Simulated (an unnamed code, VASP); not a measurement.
**One calculation of BeSe2, two programs**

```xyz
3
Lattice="3.5774 0.0000 0.0000 -1.7887 3.0981 0.0000 0.0000 0.0000 4.6911" Properties=species:S:1:pos:R:3 pbc="T T T"
Be    0.0000    0.0000    0.0000
Se    0.0000    2.0654    1.2282
Se    1.7887    1.0327    3.4629
```

Change from the starting cell: species swapped into the CoBr2 type (P-3m1, No. 164).

Alike in both runs: functional PBE; k mesh 6 × 6 × 4; occupations gaussian, width 0.2 eV; no spin polarisation.

The unnamed code relaxed the structure, and its values are those at the end. VASP's run is a single point on that final structure, the one shown.

|  | VASP | unnamed code |
| --- | --- | --- |
| version | VASP 6.6.1 | unnamed code |
| potentials or method | VASP PAW PBE potentials, release 64 (Be, Se), cutoff 600 eV | scalar-relativistic, plane waves, PAW |
| valence electrons in the cell | 14 | 34 |

```csv
,VASP,unnamed code,unnamed code less VASP
gap on the k mesh at the Fermi level (eV),none,none,-
pressure (GPa),0.4,0.4,-0.08
rms of the force components (eV/Å),0.006,0.009,+0.0038
```

A gap of «none» marks a metal or a gap that the smearing closes. VASP's potentials hold 14 valence electrons a cell and the unnamed code's 34, so a difference there can come from the potentials and not from the codes.

Run times:

|  | unnamed code | VASP |
| --- | --- | --- |
| wall time | 15 s | not given |
| run on | 1 thread | 1 core |
| processor | AMD EPYC 7R43 (Zen 3) | AMD EPYC 9R45 (Zen 5) |
| launch command | `dft run input.yaml --threads 1 --pin off --max-ram 2560MiB --backend cpu --events-out ev --progress --plain --runs-dir out` | `mpirun -np 1 vasp_std > vasp.out` |

Each time is that of a single run on a host shared with other jobs, which can slow it. The unnamed code's time covers its whole relaxation, of 8 steps. The unnamed code was a development build.
